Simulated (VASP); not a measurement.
# Ru (P6_3/mmc) in VASP: a series of runs, part 2 of 3

VASP 6.6.1.

## 4. Single point, r2SCAN

POSCAR

```
Ru
1.0
    2.7059477279      0.0000000000      0.0000000000
   -1.3529738639      2.3434194737      0.0000000000
    0.0000000000      0.0000000000      4.2579056513
Ru
2
Direct
    0.3333333333      0.6666666667      0.2500000000
    0.6666666667      0.3333333333      0.7500000000
```

INCAR.step1

```
SYSTEM = Ru
PREC = Accurate
ENCUT = 620
ISMEAR = -1
SIGMA = 0.01
LREAL = .FALSE.
LASPH = .TRUE.
NELM = 120
NBANDS = 23
GGA = PE
ALGO = Normal
EDIFF = 1E-5
LWAVE = .TRUE.
LCHARG = .FALSE.
GGA_COMPAT = .FALSE.
```

INCAR.step2

```
SYSTEM = Ru
PREC = Accurate
ENCUT = 620
EDIFF = 1E-6
ISMEAR = -1
SIGMA = 0.01
LREAL = .FALSE.
LASPH = .TRUE.
NELM = 120
ALGO = Normal
ISIF = 2
LWAVE = .FALSE.
LCHARG = .FALSE.
METAGGA = R2SCAN
LMIXTAU = .TRUE.
NBANDS = 23
ISTART = 1
GGA_COMPAT = .FALSE.
```

KPOINTS

```
Automatic mesh
0
G
  13 13 8
  0 0 0
```

Potentials or basis: VASP PAW PBE potentials, release 64 (Ru_sv).

Run with:

```sh
> cat potpaw_PBE.64/Ru_sv/POTCAR > POTCAR
> cp INCAR.step1 INCAR
> mpirun -np 1 vasp_std > vasp.out
> cp INCAR.step2 INCAR
> mpirun -np 1 vasp_std > vasp.out
```

OUTCAR:

```text
SYSTEM = Ru
   PREC = Accurate
   ENCUT = 620
   EDIFF = 1E-6
   ISMEAR = -1
   LREAL = .FALSE.
   LASPH = .TRUE.
   NELM = 120
   ISIF = 2
   METAGGA = R2SCAN
   ISTART = 1

 ion  position               nearest neighbor table
   1  0.333  0.667  0.250-   2 2.64   2 2.64   2 2.64   2 2.64   2 2.64   2 2.64
   2  0.667  0.333  0.750-   1 2.64   1 2.64   1 2.64   1 2.64   1 2.64   1 2.64

  LATTYP: Found a hexagonal cell.
 ALAT       =     2.7059477279
 C/A-ratio  =     1.5735358105

  Lattice vectors:

 A1 = (   2.7059477279,   0.0000000000,   0.0000000000)
 A2 = (  -1.3529738639,   2.3434194737,   0.0000000000)
 A3 = (   0.0000000000,   0.0000000000,   4.2579056513)

Analysis of symmetry for initial positions (statically):
=====================================================================
 Subroutine PRICEL returns:
 Original cell was already a primitive cell.

 Routine SETGRP: Setting up the symmetry group for a
 hexagonal supercell.

[... 162 lines left out ...]
  ext. energy  EPLUGINS =         0.00000000
  ---------------------------------------------------
  free energy    TOTEN  =       -50.94220011 eV

  energy without entropy =      -50.94179592  energy(sigma->0) =      -50.94199801

 E-fermi :  15.2093     XC(G=0): -15.5798

 val. band max:       15.2046293190   @ k =   0.2308   0.0769   0.2500
 cond. band min:      15.2407403247   @ k =   0.3077   0.1538   0.2500
 fundamental gap:      0.0361110057
 Fermi energy:        15.2092545998

 k-point     1 :       0.0000    0.0000    0.0000
  band No.  band energies     occupation
      1     -60.1948      2.00000
      2     -59.9592      2.00000
      3     -29.9555      2.00000
      4     -28.9348      2.00000
      5     -28.9348      2.00000
      6     -28.7438      2.00000
[... 613 lines left out ...]
     22      31.5285      0.00000
     23      34.0670      0.00000

 [... further k-points ...]

------------------------ aborting loop because EDIFF is reached ----------------------------------------

  FORCE on cell =-STRESS in cart. coord.  units (eV):
  Direction    XX          YY          ZZ          XY          YZ          ZX
  --------------------------------------------------------------------------------------
  -------------------------------------------------------------------------------------
  Total        0.0094392      0.0094392     -0.0658050      0.0000000      0.0000000     -0.0000000
  in kB        0.5601210      0.5601210     -3.9048459      0.0000000      0.0000000     -0.0000000
  external PRESSURE =      -0.9282013 kB  Pullay stress =       0.0000000 kB

 VOLUME and BASIS-vectors are now :
 -----------------------------------------------------------------------------
  energy-cutoff  :      620.00
  volume of cell :       27.00
      direct lattice vectors                 reciprocal lattice vectors
     2.705947728  0.000000000  0.000000000     0.369556289  0.213363423  0.000000000
    -1.352973864  2.343419474  0.000000000     0.000000000  0.426726846  0.000000000
     0.000000000  0.000000000  4.257905651     0.000000000  0.000000000  0.234857247

 POSITION                                       TOTAL-FORCE (eV/Angst)
 -----------------------------------------------------------------------------------
     -0.00000      1.56228      1.06448         0.000000      0.000000      0.000000
      1.35297      0.78114      3.19343        -0.000000     -0.000000      0.000000
 -----------------------------------------------------------------------------------
    total drift:                               -0.000000      0.000000     -0.000000

  FREE ENERGIE OF THE ION-ELECTRON SYSTEM (eV)
  ---------------------------------------------------
  free  energy   TOTEN  =       -50.9422001064 eV

  energy  without entropy=      -50.9417959234  energy(sigma->0) =      -50.94199801
```

OSZICAR.step1:

```text
N       E                     dE             d eps       ncg     rms          rms(c)
DAV:   1     0.478141321953E+03    0.47814E+03   -0.23309E+04  4838   0.185E+03
DAV:   2    -0.597120929906E+01   -0.48411E+03   -0.46530E+03  5544   0.581E+02
DAV:   3    -0.197043559224E+02   -0.13733E+02   -0.13526E+02  5559   0.110E+02
DAV:   4    -0.198255679620E+02   -0.12121E+00   -0.12117E+00  5544   0.112E+01
DAV:   5    -0.198273733809E+02   -0.18054E-02   -0.18054E-02  5698   0.132E+00    0.266E+01
DAV:   6    -0.186063081076E+02    0.12211E+01   -0.28714E+00  5229   0.169E+01    0.518E+00
DAV:   7    -0.185537676600E+02    0.52540E-01   -0.14134E-01  5789   0.320E+00    0.116E+00
DAV:   8    -0.185486914824E+02    0.50762E-02   -0.75730E-03  5131   0.104E+00    0.748E-02
DAV:   9    -0.185487764040E+02   -0.84922E-04   -0.15857E-04  6433   0.139E-01    0.300E-02
DAV:  10    -0.185487908467E+02   -0.14443E-04   -0.13192E-05  3994   0.321E-02    0.343E-03
DAV:  11    -0.185487901381E+02    0.70860E-06   -0.10278E-06  3094   0.119E-02
   1 F= -.18548790E+02 E0= -.18548573E+02  d E =-.433297E-03
```

Wall time 3.4 min (1 thread of Intel Xeon Platinum 8259CL at 2.50GHz (Skylake/Cascade Lake), shared host); peak memory 0.2 GiB.

Results:

```
Free energy            : -50.9422 eV
Pressure               : -0.1 GPa
Band gap on the k mesh : zero (bands 16 and 17 overlap by 3.25 eV)
```

Caveat: the PAW data sets were made with another functional, which shifts forces and pressure a little.

## 5. Single point, r2SCAN (11.88 Å³/atom)

This run uses another cell than the first one, of 11.88 Å³/atom.

POSCAR

```
Ru
1.0
    2.5930663348      0.0000000000      0.0000000000
   -1.2965331674      2.2456613196      0.0000000000
    0.0000000000      0.0000000000      4.0802827413
Ru
2
Direct
    0.3333333333      0.6666666667      0.2500000000
    0.6666666667      0.3333333333      0.7500000000
```

INCAR.step1

```
SYSTEM = Ru
  PREC = Accurate
  ENCUT = 550
  ISMEAR = -1
  SIGMA = 0.1
  LREAL = .FALSE.
  LASPH = .TRUE.
  NELM = 120
  NBANDS = 21
  GGA = PE
  ALGO = Normal
  EDIFF = 1E-5
  LWAVE = .TRUE.
  LCHARG = .FALSE.
  GGA_COMPAT = .FALSE.
```

INCAR.step2

```
SYSTEM = Ru
  PREC = Accurate
  ENCUT = 550
  EDIFF = 1E-6
  ISMEAR = -1
  SIGMA = 0.1
  LREAL = .FALSE.
  LASPH = .TRUE.
  NELM = 120
  ALGO = Normal
  ISIF = 2
  LWAVE = .FALSE.
  LCHARG = .FALSE.
  METAGGA = R2SCAN
  LMIXTAU = .TRUE.
  NBANDS = 21
  ISTART = 1
  GGA_COMPAT = .FALSE.
```

KPOINTS

```
Automatic mesh
0
G
  22 22 12
  0 0 0
```

Potentials or basis: VASP PAW PBE potentials, release 64 (Ru_pv).

Run with:

```sh
> cat potpaw_PBE.64/Ru_pv/POTCAR > POTCAR
> cp INCAR.step1 INCAR
> mpirun -np 1 vasp_std > vasp.out
> cp INCAR.step2 INCAR
> mpirun -np 1 vasp_std > vasp.out
```

Wall time 7.8 min (1 thread of Oxide Virtual Turin-like, shared host); peak memory 0.23 GiB.

The run converged. Its results:

```
Free energy            : -50.3153 eV
Pressure               : 61.1 GPa
Band gap on the k mesh : zero (bands 14 and 15 overlap by 4.12 eV)
```

Stress tensor (GPa, compression positive):
```
59.29  0.00  0.00
 0.00 59.29  0.00
 0.00  0.00 64.83
```

Levels at points of the mesh, in eV from the Fermi level:
```csv
k point,band 12,band 13,band 14,band 15,band 16,band 17
"(0.00, 0.00, 0.00)",-2.45,-2.45,-1.85,-1.85,1.47,1.47
"(0.50, 0.00, 0.00)",-2.11,-1.85,1.79,2.35,2.49,5.06
"(0.00, 0.00, 0.50)",-3.56,-3.23,-3.23,0.70,0.70,0.70
"(0.50, 0.00, 0.50)",-1.41,0.58,0.58,2.13,2.13,4.16
```

Caveat: the stress differs along the axes, from 59 to 65 GPa; an empty level that is flat over the whole mesh can mark a ghost state of the potentials, or a narrow d or f band; the PAW data sets were made with another functional, which shifts forces and pressure a little.

## 6. Single point, r2SCAN (12.42 Å³/atom)

This run uses another cell than the first one, of 12.42 Å³/atom.

POSCAR

```
Ru
1.0
    2.6317745241      0.0000000000      0.0000000000
   -1.3158872620      2.2791835949      0.0000000000
    0.0000000000      0.0000000000      4.1411914634
Ru
2
Direct
    0.3333333333      0.6666666667      0.2500000000
    0.6666666667      0.3333333333      0.7500000000
```

INCAR.step1

```
SYSTEM = Ru
PREC = Accurate
ENCUT = 550
ISMEAR = -1
SIGMA = 0.1
LREAL = .FALSE.
LASPH = .TRUE.
NELM = 120
NBANDS = 21
GGA = PE
ALGO = Normal
EDIFF = 1E-5
LWAVE = .TRUE.
LCHARG = .FALSE.
GGA_COMPAT = .FALSE.
```

INCAR.step2

```
SYSTEM = Ru
PREC = Accurate
ENCUT = 550
EDIFF = 1E-6
ISMEAR = -1
SIGMA = 0.1
LREAL = .FALSE.
LASPH = .TRUE.
NELM = 120
ALGO = Normal
ISIF = 2
LWAVE = .FALSE.
LCHARG = .FALSE.
METAGGA = R2SCAN
LMIXTAU = .TRUE.
NBANDS = 21
ISTART = 1
GGA_COMPAT = .FALSE.
```

KPOINTS

```
regular mesh
0
G
  22 22 12
  0 0 0
```

Potentials or basis: VASP PAW PBE potentials, release 64 (Ru_pv).

Run with:

```sh
> cat potpaw_PBE.64/Ru_pv/POTCAR > POTCAR
> cp INCAR.step1 INCAR
> mpirun -np 1 vasp_std > vasp.out
> cp INCAR.step2 INCAR
> mpirun -np 1 vasp_std > vasp.out
```

Run time: 10 min. Hardware: 1 thread of Oxide Virtual Turin-like, shared host; peak memory 0.23 GiB.

It converged, with:

| Quantity | Value |
| --- | --- |
| Free energy | -50.6422 eV |
| Pressure | 36.6 GPa |
| Band gap on the k mesh | zero (bands 14 and 15 overlap by 3.84 eV) |

Stress tensor (GPa, compression positive):
```
35.35  0.00  0.00
 0.00 35.35  0.00
 0.00  0.00 39.03
```

Levels at points of the mesh, in eV from the Fermi level:
```csv
k point,band 11,band 12,band 13,band 14,band 15,band 16,band 17,band 18
"(0.00, 0.00, 0.00)",-2.83,-2.29,-2.29,-1.73,-1.73,1.38,1.38,1.56
"(0.50, 0.00, 0.00)",-2.41,-2.05,-1.75,1.66,2.18,2.32,4.75,7.11
"(0.00, 0.00, 0.50)",-3.33,-3.33,-3.09,-3.09,0.65,0.65,0.65,0.65
"(0.50, 0.00, 0.50)",-1.31,-1.31,0.53,0.53,1.98,1.98,3.93,3.93
```

Caveat: the cell stands under pressure; an empty level that is flat over the whole mesh can mark a ghost state of the potentials, or a narrow d or f band; the PAW data sets were made with another functional, which shifts forces and pressure a little.

(Continued in part 3 of 3.)

The gap in the log of VASP goes by the Fermi energy; the results here count the filled bands.